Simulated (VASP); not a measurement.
# CoO (Fm-3m) in VASP: notebook, part 2 of 2

VASP 6.6.1.

### 4 Single point, PBEsol+D4, collinear spin, ferromagnetic start

This run uses another cell than the first one, of 10.07 Å³/atom.

INCAR

```
PREC = Accurate
ENCUT = 1340
EDIFF = 1E-6
ISMEAR = -1
SIGMA = 0.05
LREAL = F
LASPH = T
NELM = 200
ALGO = Normal
ISIF = 2
LWAVE = F
LCHARG = T
ISPIN = 2
MAGMOM = 2 0
LORBIT = 11
LMAXMIX = 4
GGA = PS
IVDW = 13
LELF = T
LVHAR = T
NBANDS = 22
GGA_COMPAT = F
```

KPOINTS

```
regular mesh
0
Gamma
  11 11 11
```

POSCAR

```
CoO
1.0
    0.0000000000      2.1595492692      2.1595492692
    2.1595492692      0.0000000000      2.1595492692
    2.1595492692      2.1595492692      0.0000000000
Co O
1 1
Direct
    0.0000000000      0.0000000000      0.0000000000
    0.5000000000      0.5000000000      0.5000000000
```

Potentials or basis: VASP PAW PBE potentials, release 64 (Co_sv, O_h).

The run is started by

```console
$ cat potpaw_PBE.64/Co_sv/POTCAR potpaw_PBE.64/O_h/POTCAR > POTCAR
$ mpirun -np 1 vasp_std > vasp.out
```

OUTCAR:

```text
PREC = Accurate
   ENCUT = 1340
   EDIFF = 1E-6
   ISMEAR = -1
   LREAL = F
   LASPH = T
   NELM = 200
   ISIF = 2
   ISPIN = 2
   LORBIT = 11
   GGA = PS
   IVDW = 13

 ion  position               nearest neighbor table
   1  0.000  0.000  0.000-
   2  0.500  0.500  0.500-

  LATTYP: Found a face centered cubic cell.
 ALAT       =     4.3190985384

  Lattice vectors:

 A1 = (   0.0000000000,   2.1595492692,   2.1595492692)
 A2 = (   2.1595492692,   0.0000000000,   2.1595492692)
 A3 = (   2.1595492692,   2.1595492692,   0.0000000000)

Analysis of symmetry for initial positions (statically):
=====================================================================
 Subroutine PRICEL returns:
 Original cell was already a primitive cell.

 Routine SETGRP: Setting up the symmetry group for a
 face centered cubic supercell.

 Subroutine GETGRP returns: Found 48 space group operations
 (whereof 48 operations were pure point group operations)
 out of a pool of 48 trial point group operations.

The static configuration has the point symmetry O_h .

Analysis of symmetry for dynamics (positions and initial velocities):
=====================================================================
 Subroutine PRICEL returns:
 Original cell was already a primitive cell.

 Routine SETGRP: Setting up the symmetry group for a
 face centered cubic supercell.

 Subroutine GETGRP returns: Found 48 space group operations
 (whereof 48 operations were pure point group operations)
 out of a pool of 48 trial point group operations.

The dynamic configuration has the point symmetry O_h .

Analysis of structural, dynamic, and magnetic symmetry:
=====================================================================
 Subroutine PRICEL returns:
 Original cell was already a primitive cell.

 Routine SETGRP: Setting up the symmetry group for a
 face centered cubic supercell.

[... 144 lines left out ...]
  ---------------------------------------------------
  ext. energy  EPLUGINS =         0.00000000
  ---------------------------------------------------
  free energy    TOTEN  =       -13.97502735 eV

  energy without entropy =      -13.94262612  energy(sigma->0) =      -13.95882673

 E-fermi :   8.6123     XC(G=0): -12.7158

 val. band max:        8.6088493597   @ k =  -0.4545   0.2727   0.0000
 cond. band min:       8.6200145396   @ k =  -0.1818   0.2727   0.0909
 fundamental gap:      0.0111651798
 Fermi energy:         8.6122901398

 spin component 1

 k-point     1 :       0.0000    0.0000    0.0000
  band No.  band energies     occupation
      1     -88.0491      1.00000
      2     -51.4349      1.00000
      3     -51.4349      1.00000
      4     -51.4349      1.00000
      5     -11.2943      1.00000
      6       5.3164      1.00000
[... 589 lines left out ...]
     21      35.3810      0.00000
     22      37.1774      0.00000

 [... further k-points ...]

 spin component 2

 k-point     1 :       0.0000    0.0000    0.0000
  band No.  band energies     occupation
      1     -84.9845      1.00000
      2     -48.4406      1.00000
      3     -48.4406      1.00000
      4     -48.4406      1.00000
      5     -10.7470      1.00000
      6       6.1224      1.00000
[... 589 lines left out ...]
     21      35.9930      0.00000
     22      37.7363      0.00000

 [... further k-points ...]

------------------------ aborting loop because EDIFF is reached ----------------------------------------

  DFT-D4 for vdW energy calculation

  Edisp (eV):   -0.30601

  FORCE on cell =-STRESS in cart. coord.  units (eV):
  Direction    XX          YY          ZZ          XY          YZ          ZX
  --------------------------------------------------------------------------------------
  -------------------------------------------------------------------------------------
  Total      -2.36484    -2.36484    -2.36484    -0.00000     0.00000     0.00000
  in kB    -188.10178  -188.10178  -188.10178    -0.00000     0.00000     0.00000
  external pressure =     -188.10 kB  Pullay stress =        0.00 kB

 VOLUME and BASIS-vectors are now :
 -----------------------------------------------------------------------------
  energy-cutoff  :     1340.00
  volume of cell :       20.14
      direct lattice vectors                 reciprocal lattice vectors
     0.000000000  2.159549269  2.159549269    -0.231529795  0.231529795  0.231529795
     2.159549269  0.000000000  2.159549269     0.231529795 -0.231529795  0.231529795
     2.159549269  2.159549269  0.000000000     0.231529795  0.231529795 -0.231529795

 POSITION                                       TOTAL-FORCE (eV/Angst)
 -----------------------------------------------------------------------------------
      0.00000      0.00000      0.00000         0.000000     -0.000000      0.000000
      2.15955      2.15955      2.15955        -0.000000      0.000000     -0.000000
 -----------------------------------------------------------------------------------
    total drift:                               -0.000000      0.000000      0.000000

  FREE ENERGIE OF THE ION-ELECTRON SYSTEM (eV)
  ---------------------------------------------------
  free  energy   TOTEN  =       -14.2810330539 eV

  energy  without entropy=      -14.2486318189  energy(sigma->0) =      -14.26483244

 total charge

# of ion       s       p       d       tot
------------------------------------------
    1        2.139   6.056   6.651  14.845
    2        1.036   2.273   0.000   3.308
--------------------------------------------------
tot          3.174   8.329   6.651  18.154

 magnetization (x)

# of ion       s       p       d       tot
------------------------------------------
    1        0.013   0.009   2.534   2.557
    2        0.026   0.221   0.000   0.247
--------------------------------------------------
tot          0.039   0.230   2.534   2.804
```

OSZICAR:

```text
N       E                     dE             d eps       ncg     rms          rms(c)
DAV:   1     0.399985291485E+03    0.39999E+03   -0.20207E+04  5778   0.409E+03
DAV:   2     0.136051857702E+02   -0.38638E+03   -0.36317E+03  7428   0.926E+02
DAV:   3    -0.160144255300E+02   -0.29620E+02   -0.28443E+02  6810   0.205E+02
DAV:   4    -0.164968156212E+02   -0.48239E+00   -0.48140E+00  6468   0.233E+01
DAV:   5    -0.165093750287E+02   -0.12559E-01   -0.12558E-01  6200   0.403E+00    0.173E+01
DAV:   6    -0.156425820794E+02    0.86679E+00   -0.22586E+01  8246   0.928E+01    0.298E+01
DAV:   7    -0.140542449284E+02    0.15883E+01   -0.91095E+00  6792   0.648E+01    0.841E+00
DAV:   8    -0.139892733550E+02    0.64972E-01   -0.44904E-01  7136   0.858E+00    0.475E+00
DAV:   9    -0.139996764642E+02   -0.10403E-01   -0.18570E-01  9336   0.617E+00    0.287E+00
DAV:  10    -0.139771803495E+02    0.22496E-01   -0.56406E-02  8190   0.429E+00    0.678E-01
DAV:  11    -0.139750240982E+02    0.21563E-02   -0.17149E-02  8594   0.203E+00    0.217E-01
DAV:  12    -0.139750373080E+02   -0.13210E-04   -0.15094E-03  5866   0.395E-01    0.862E-02
DAV:  13    -0.139750254314E+02    0.11877E-04   -0.23856E-04  6686   0.123E-01    0.440E-02
DAV:  14    -0.139750278921E+02   -0.24606E-05   -0.34565E-05  7408   0.852E-02    0.262E-02
DAV:  15    -0.139750273510E+02    0.54109E-06   -0.66468E-06  6978   0.471E-02
   1 F= -.14281033E+02 E0= -.14264832E+02  d E =-.324012E-01  mag=     2.9900
```

It took 2.7 min on 1 thread of AMD EPYC 7R13 (Zen 3), shared host; peak memory 0.31 GiB.

What came out:

```
Free energy                                           : -14.2810 eV
Pressure                                              : -18.8 GPa
Band gap on the k mesh                                : zero (filled and empty bands overlap)
Net moment                                            : 2.99 μB per cell
Site moments                                          : Co +2.56; O +0.25 μB
Valence electrons inside the program's atomic spheres : Co 14.85; O 3.31
Dispersion energy per atom                            : -0.153 eV
```

Levels at points of the mesh, in eV from the Fermi level:
Spin up:
```
           k point  band 10  band 11  band 12  band 13  band 14  band 15  band 16  band 17
(0.00, 0.00, 0.00)    -3.12    -3.10    -3.10    -3.10     0.56    16.34    17.49    17.49
```
Spin down:
```csv
k point,band 8,band 9,band 10,band 11,band 12,band 13
"(0.00, 0.00, 0.00)",-2.49,-1.03,-1.03,-1.03,-0.06,-0.06
```

Caveat: the cell stands under tension; the PAW data sets were made with another functional, which shifts forces and pressure a little; a cell with one magnetic atom can't hold antiferromagnetic order, which such compounds often take; semilocal functionals often make such compounds metallic where correlation or magnetic order opens a gap, which also shifts bond lengths. With open d or f shells a metallic result of PBEsol can be an artefact of self-interaction; +U or a hybrid may open a gap.

### 5 The runs side by side

| level | potentials or basis | cell | gap on the mesh (eV) | pressure (GPa) | moment (μB) |
| --- | --- | --- | --- | --- | --- |
| revPBE | VASP PAW PBE potentials, release 64 (Co_sv, O_h) | a = 2.974 Å, angles 60.0°, 2 atoms | none | 9.4 | 2.85 |
| LDA | VASP PAW LDA potentials, release 64 (Co_sv, O_h) | a = 2.884 Å, angles 60.0°, 2 atoms | none | -2.0 | 2.07 |
| PBEsol+D4 | VASP PAW PBE potentials, release 64 (Co_sv, O_h) | a = 3.054 Å, angles 60.0°, 2 atoms | none | -18.8 | 2.99 |

Alike in all rows: task single point; spin collinear, ferromagnetic start; k mesh 11 × 11 × 11; cutoff (eV) 1340; smearing fermi-dirac 0.05 eV.

Caveats: a cell with one magnetic atom can't hold antiferromagnetic order, which such compounds often take; semilocal functionals often make such compounds metallic where correlation or magnetic order opens a gap, which also shifts bond lengths; the PAW data sets were made with another functional, which shifts forces and pressure a little (at least some runs); the cell stands under pressure (at least some runs); the cell stands under tension (at least some runs).

Total energies depend on the potentials used, so only differences within one code and one set of settings carry meaning.
